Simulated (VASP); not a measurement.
# Fe (Fd-3m) in VASP: notebook

Fe is run at these levels: LDA; tasks: relaxation of cell and atoms, single point.

Everything below comes from runs of VASP 6.6.1. Logs are shortened: lines on timing, memory, paths and dates and some standing lists are left out, and cuts for length are marked.

## Step 1: The cell of the first run

It takes space group Fd-3m (No. 227, cubic). The conventional cell has a = 5.029 Å, b = 5.029 Å, c = 5.029 Å, α = 90.00°, β = 90.00°, γ = 90.00°. Fe (site symmetry -43m) has 4 Fe at 2.18 Å within 2.9 Å.

## Step 2: Relaxation of cell and atoms, LDA

The input, INCAR:

```
SYSTEM = Fe
ALGO = Normal ; EDIFF = 1E-7
EDIFFG = -0.01 ; ENCUT = 600
IBRION = 2 ; ISIF = 3
ISMEAR = -1 ; LASPH = .TRUE.
LCHARG = .FALSE. ; LREAL = .FALSE.
LWAVE = .FALSE. ; NELM = 100
NSW = 80 ; PREC = Accurate
SIGMA = 0.1
```

The input, KPOINTS:

```
k-points
0
G
  11 11 11
  0 0 0
```

The input, POSCAR:

```
Fe
1.0
    0.0000000000      2.5145090540      2.5145090540
    2.5145090540      0.0000000000      2.5145090540
    2.5145090540      2.5145090540      0.0000000000
Fe
2
Direct
    0.1250000000      0.1250000000      0.1250000000
    0.8750000000      0.8750000000      0.8750000000
```

Potentials or basis: VASP PAW LDA potentials, release 64 (Fe).

The run is started by

```sh
> cat potpaw_LDA.64/Fe/POTCAR > POTCAR
> mpirun -np 1 vasp_std > vasp.out
```

OUTCAR:

```text
SYSTEM = Fe
   EDIFF = 1E-7
   EDIFFG = -0.01
   ENCUT = 600
   IBRION = 2
   ISIF = 3
   ISMEAR = -1
   LASPH = .TRUE.
   LREAL = .FALSE.
   NELM = 100
   NSW = 80
   PREC = Accurate

 ion  position               nearest neighbor table
   1  0.125  0.125  0.125-   2 2.18   2 2.18   2 2.18   2 2.18
   2  0.875  0.875  0.875-   1 2.18   1 2.18   1 2.18   1 2.18

  LATTYP: Found a face centered cubic cell.
 ALAT       =     5.0290181080

  Lattice vectors:

 A1 = (   0.0000000000,   2.5145090540,   2.5145090540)
 A2 = (   2.5145090540,   0.0000000000,   2.5145090540)
 A3 = (   2.5145090540,   2.5145090540,   0.0000000000)

Analysis of symmetry for initial positions (statically):
=====================================================================
 Subroutine PRICEL returns:
 Original cell was already a primitive cell.

 Routine SETGRP: Setting up the symmetry group for a
 face centered cubic supercell.

 Subroutine GETGRP returns: Found 48 space group operations
 (whereof 12 operations were pure point group operations)
 out of a pool of 48 trial point group operations.

The static configuration has the point symmetry D_3d.
 The point group associated with its full space group is O_h .

Analysis of symmetry for dynamics (positions and initial velocities):
=====================================================================
 Subroutine PRICEL returns:
 Original cell was already a primitive cell.

 Routine SETGRP: Setting up the symmetry group for a
 face centered cubic supercell.

 Subroutine GETGRP returns: Found 48 space group operations
 (whereof 12 operations were pure point group operations)
 out of a pool of 48 trial point group operations.

The dynamic configuration has the point symmetry D_3d.
 The point group associated with its full space group is O_h .

 Subroutine INISYM returns: Found 48 space group operations
 (whereof 12 operations are pure point group operations),
 and found     1 'primitive' translations

----------------------------------------------------------------------------------------

                                     Primitive cell

  volume of cell :      31.7973

  direct lattice vectors                    reciprocal lattice vectors
     0.000000000  2.514509054  2.514509054    -0.198845973  0.198845973  0.198845973
     2.514509054  0.000000000  2.514509054     0.198845973 -0.198845973  0.198845973
     2.514509054  2.514509054  0.000000000     0.198845973  0.198845973 -0.198845973

  length of vectors
     3.556052807  3.556052807  3.556052807     0.344411328  0.344411328  0.344411328

  position of ions in fractional coordinates (direct lattice)
     0.125000000  0.125000000  0.125000000
     0.875000000  0.875000000  0.875000000

  ion indices of the primitive-cell ions
   primitive index   ion index
                 1           1
                 2           2

----------------------------------------------------------------------------------------

 KPOINTS: k-points

Automatic generation of k-mesh.
 Grid dimensions read from file:
 generate k-points for:   11   11   11

 Generating k-lattice:

  Cartesian coordinates                     Fractional coordinates (reciprocal lattice)
    -0.018076907  0.018076907  0.018076907     0.090909091  0.000000000  0.000000000
     0.018076907 -0.018076907  0.018076907     0.000000000  0.090909091  0.000000000
     0.018076907  0.018076907 -0.018076907     0.000000000  0.000000000  0.090909091

  Length of vectors
     0.031310121  0.031310121  0.031310121

  Shift w.r.t. Gamma in fractional coordinates (k-lattice)
     0.000000000  0.000000000  0.000000000

 Subroutine IBZKPT returns following result:
 ===========================================

 Found     56 irreducible k-points:

 Following reciprocal coordinates:
            Coordinates               Weight
  0.000000  0.000000  0.000000      1.000000
  0.090909  0.000000  0.000000      8.000000
  0.181818  0.000000  0.000000      8.000000
  0.272727  0.000000  0.000000      8.000000
  0.363636  0.000000  0.000000      8.000000
  0.454545  0.000000  0.000000      8.000000
[... 16 lines left out ...]
 -0.272727  0.181818  0.000000     24.000000
 -0.181818  0.181818  0.000000     12.000000
 [... further k-points ...]
   k-points           NKPTS =     56   k-points in BZ     NKDIM =     56   number of bands    NBANDS=     12
   number of dos      NEDOS =    301   number of ions     NIONS =      2
   total plane-waves  NPLWV =  21952
   dimension x,y,z NGX =    28 NGY =   28 NGZ =   28
   dimension x,y,z NGXF=    56 NGYF=   56 NGZF=   56
   ions per type =               2
   NGX,Y,Z   is equivalent  to a cutoff of  13.09, 13.09, 13.09 a.u.
   NGXF,Y,Z  is equivalent  to a cutoff of  26.18, 26.18, 26.18 a.u.
 SYSTEM =  Fe
   PREC   = accura    normal or accurate (medium, high low for compatibility)
   ISTART =      0    job   : 0-new  1-cont  2-samecut
   ICHARG =      2    charge: 1-file 2-atom 10-const
   ISPIN  =      1    spin polarized calculation?
   LNONCOLLINEAR =      F non collinear calculations
   LSORBIT =      F    spin-orbit coupling
   LASPH  =      T    aspherical Exc in radial PAW
   ENCUT  =  600.0 eV  44.10 Ry    6.64 a.u.   7.10  7.10  7.10*2*pi/ulx,y,z
   NELM   =    100;   NELMIN=  2; NELMDL= -5     # of ELM steps
   EDIFF  = 0.1E-06   stopping-criterion for ELM
   LREAL  =      F    real-space projection
   EDIFFG = -.1E-01   stopping-criterion for IOM
   NSW    =     80    number of steps for IOM
   IBRION =      2    ionic relax: 0-MD 1-quasi-New 2-CG
   NFREE  =      1    steps in history (QN), initial steepest desc. (CG)
   ISIF   =      3    stress and relaxation
   ISYM   =      2    0-nonsym 1-usesym 2-fastsym
   POTIM  = 0.5000    time-step for ionic-motion
   TEBEG  =    0.0;   TEEND  =   0.0 temperature during run
   PSTRESS=    0.0 pullay stress
   NELECT =      16.0000    total number of electrons
   NUPDOWN=      -1.0000    fix difference up-down
   EMIN   =  10.00;   EMAX   =-10.00  energy-range for DOS
   EFERMI =   0.00;   METHOD = LEGACY
   ISMEAR =    -1;   SIGMA  =   0.10  broadening in eV -4-tet -1-fermi 0-gaus
   EFERMI_NEDOS =   21; number of points for ismear=-14 and -15
   IALGO  =     38    algorithm
   IMIX   =      4    mixing-type and parameters
     AMIX     =   0.40;   BMIX     =  1.00
     AMIX_MAG =   1.60;   BMIX_MAG =  1.00
  volume/ion in A,a.u.               =      15.90       107.29
  Fermi-wavevector in a.u.,A,eV,Ry     =   1.302122  2.460653 23.068968  1.695521
  Thomas-Fermi vector in A             =   2.433211
   LORBIT       =      0    0 simple, 1 ext, 2 COOP (PROOUT), +10 PAW based schemes
   GGA     = CA    functional components
   LHFCALC =     F    Hartree Fock is set to
   AEXX    =    0.0000 exact exchange contribution
   IVDW    =     0    specifies the selected vdW correction
   LEPSILON=     F    determine dielectric tensor
   LRPA    =     F    only Hartree local field effects (RPA)
 conjugate gradient relaxation of ions
 non-spin polarized calculation
  energy-cutoff  :      600.00
  volume of cell :       31.80
 maximum number of plane-waves:      1071
   NGX = 15   NGY = 15   NGZ = 15

--------------------------------------- Ionic step        1  -------------------------------------------

 number of electron      16.0000002 magnetization

 Free energy of the ion-electron system (eV)
  ---------------------------------------------------
  ext. energy  EPLUGINS =         0.00000000
  ---------------------------------------------------
  free energy    TOTEN  =       -15.89106199 eV

  energy without entropy =      -15.79710405  energy(sigma->0) =      -15.84408302

 E-fermi :   2.6099     XC(G=0): -11.3293

 val. band max:        2.6046761978   @ k =   0.4545   0.0909   0.0000
 cond. band min:       2.6112465848   @ k =   0.4545   0.3636   0.0909
 fundamental gap:      0.0065703870
 Fermi energy:         2.6099136464

 k-point     1 :       0.0000    0.0000    0.0000
  band No.  band energies     occupation
      1      -3.5732      2.00000
      2       0.1929      2.00000
      3       0.1929      2.00000
      4       0.4110      2.00000
      5       0.4110      2.00000
      6       0.4110      2.00000
      7       2.2392      1.95210
      8       2.2392      1.95210
      9       2.2392      1.95210
     10       3.6738      0.00005
     11       3.6738      0.00005
     12      15.9491      0.00000
[... 331 lines left out ...]
 k-point    24 :      -0.1818    0.1818    0.0000
  band No.  band energies     occupation
      1      -2.0060      2.00000
      2      -0.1579      2.00000
      3       0.2189      2.00000
      4       0.3872      2.00000
      5       0.6638      2.00000
      6       1.0764      2.00000
      7       1.6904      1.99980
      8       1.9938      1.99579
      9       2.7353      0.44402
     10       3.3214      0.00163
     11       3.8105      0.00001
     12       9.3668      0.00000

 [... further k-points ...]
[... 5 lines left out ...]
  --------------------------------------------------------------------------------------
  -------------------------------------------------------------------------------------
  Total       -4.4565093     -4.4565093     -4.4565093     -0.0000000      0.0000000     -0.0000000
  in kB     -224.5514116   -224.5514116   -224.5514116     -0.0000000      0.0000000     -0.0000000
  external PRESSURE =    -224.5514116 kB  Pullay stress =       0.0000000 kB
[... 201 lines left out ...]
  energy  without entropy=      -16.2454439390  energy(sigma->0) =      -16.28333269

--------------------------------------- Ionic step        7  -------------------------------------------

 number of electron      15.9999991 magnetization

 Free energy of the ion-electron system (eV)
  ---------------------------------------------------
  ext. energy  EPLUGINS =         0.00000000
  ---------------------------------------------------
  free energy    TOTEN  =       -16.32135884 eV

  energy without entropy =      -16.24586019  energy(sigma->0) =      -16.28360952

 E-fermi :   4.1505     XC(G=0): -12.2448

 val. band max:        4.1428277618   @ k =   0.2727   0.1818   0.0000
 cond. band min:       4.1512370143   @ k =   0.4545   0.0909   0.0000
 fundamental gap:      0.0084092525
 Fermi energy:         4.1505107709

 k-point     1 :       0.0000    0.0000    0.0000
  band No.  band energies     occupation
      1      -2.8777      2.00000
      2       1.0429      2.00000
      3       1.0429      2.00000
      4       1.4645      2.00000
      5       1.4645      2.00000
      6       1.4645      2.00000
      7       3.6935      1.97950
      8       3.6935      1.97950
      9       3.6935      1.97950
     10       5.5534      0.00000
     11       5.5534      0.00000
     12      19.3299      0.00000
[... 331 lines left out ...]
 k-point    24 :      -0.1818    0.1818    0.0000
  band No.  band energies     occupation
      1      -1.1134      2.00000
      2       0.6152      2.00000
      3       1.0933      2.00000
      4       1.4355      2.00000
      5       1.7724      2.00000
      6       2.2888      2.00000
      7       2.9999      1.99998
      8       3.3665      1.99921
      9       4.2938      0.38528
     10       5.0825      0.00018
     11       5.7319      0.00000
     12      12.0394      0.00000

 [... further k-points ...]
[... 5 lines left out ...]
  --------------------------------------------------------------------------------------
  -------------------------------------------------------------------------------------
  Total        0.0035425      0.0035425      0.0035425      0.0000000      0.0000000      0.0000000
  in kB        0.2136027      0.2136027      0.2136027      0.0000000      0.0000000      0.0000000
  external PRESSURE =       0.2136027 kB  Pullay stress =       0.0000000 kB
[... 17 lines left out ...]
  FREE ENERGIE OF THE ION-ELECTRON SYSTEM (eV)
  ---------------------------------------------------
  free  energy   TOTEN  =       -16.3213588447 eV

  energy  without entropy=      -16.2458601917  energy(sigma->0) =      -16.28360952

 reached required accuracy - stopping structural energy minimisation
```

It took 40 s on 1 thread of Intel Xeon 6975P-C (Granite Rapids), shared host; peak memory 0.16 GiB.

Results:

| Property | Result |
| --- | --- |
| Free energy | -16.3214 eV |
| Relaxed volume | 13.29 Å³/atom |
| Relaxed cell | a = 3.349 Å, b = 3.349 Å, c = 3.349 Å, α = 60.00°, β = 60.00°, γ = 60.00° |
| Space group after relaxing (to 0.05 Å) | Fd-3m (No. 227) |
| Energy gained by relaxing | 215.1 meV/atom |
| Ionic steps | 7 |
| Pressure after relaxing | 0.0 GPa |
| Band gap on the k mesh | zero (band 8 reaches 4.43 eV, above the bottom of band 9 at 3.68 eV) |

Step by step:
```csv
step,energy change (eV),largest force (eV/Å),pressure (GPa),volume (Å³)
1,0.0000,0.0000,-22.46,31.80
2,0.0207,0.0000,41.84,22.61
3,-0.4299,0.0000,-0.93,26.71
4,-0.4303,0.0000,-0.15,26.60
5,-0.4302,0.0000,0.53,26.50
6,-0.4302,0.0000,-0.55,26.65
7,-0.4303,0.0000,0.02,26.57
```

Final structure:
```
CELL_PARAMETERS angstrom
0.00000 2.36844 2.36844
2.36844 0.00000 2.36844
2.36844 2.36844 0.00000
ATOMIC_POSITIONS crystal
Fe 0.12500 0.12500 0.12500
Fe 0.87500 0.87500 0.87500
```

Caveat: the volume moved by over 15 % at a fixed basis, so the end points are rough; the run has no spin polarisation. Spin polarisation is off, so any magnetic state and its effect on volume and gap are missing.

## Step 3: Single point, LDA

This run uses another cell than the first one, of 13.45 Å³/atom, 0.846 times its volume.

The input, INCAR:

```
SYSTEM = Fe
PREC = Accurate
ENCUT = 600
EDIFF = 1E-6
ISMEAR = -1
SIGMA = 0.1
LREAL = .FALSE.
LASPH = .TRUE.
NELM = 120
ALGO = Normal
ISIF = 2
LWAVE = .FALSE.
LCHARG = .FALSE.
NBANDS = 23
GGA_COMPAT = .FALSE.
```

The input, KPOINTS:

```
Automatic mesh
0
G
  11 11 11
  0 0 0
```

The input, POSCAR:

```
Fe
1.0
    0.0000000000      2.3780883197      2.3780883197
    2.3780883197      0.0000000000      2.3780883197
    2.3780883197      2.3780883197      0.0000000000
Fe
2
Direct
    0.1250000000      0.1250000000      0.1250000000
    0.8750000000      0.8750000000      0.8750000000
```

Potentials or basis: VASP PAW LDA potentials, release 64 (Fe_sv).

The run is started by

```sh
> cat potpaw_LDA.64/Fe_sv/POTCAR > POTCAR
> mpirun -np 1 vasp_std > vasp.out
```

Run time: 17 s. Hardware: 1 thread of Intel Xeon 6975P-C (Granite Rapids), shared host; peak memory 0.15 GiB.

Results (log left out):

```
Free energy            : -16.3860 eV
Pressure               : -2.6 GPa
Band gap on the k mesh : zero (band 16 reaches 9.41 eV, above the bottom of band 17 at 8.67 eV)
```

Levels at points of the mesh, in eV from the Fermi level:
| k point | band 12 | band 13 | band 14 | band 15 | band 16 | band 17 | band 18 | band 19 | band 20 | band 21 |
| --- | --- | --- | --- | --- | --- | --- | --- | --- | --- | --- |
| (0.00, 0.00, 0.00) | -2.66 | -2.66 | -2.66 | -0.45 | -0.45 | -0.45 | 1.39 | 1.39 | 15.01 | 15.01 |

Caveat: the run has no spin polarisation.

[end of part 1 of 2]
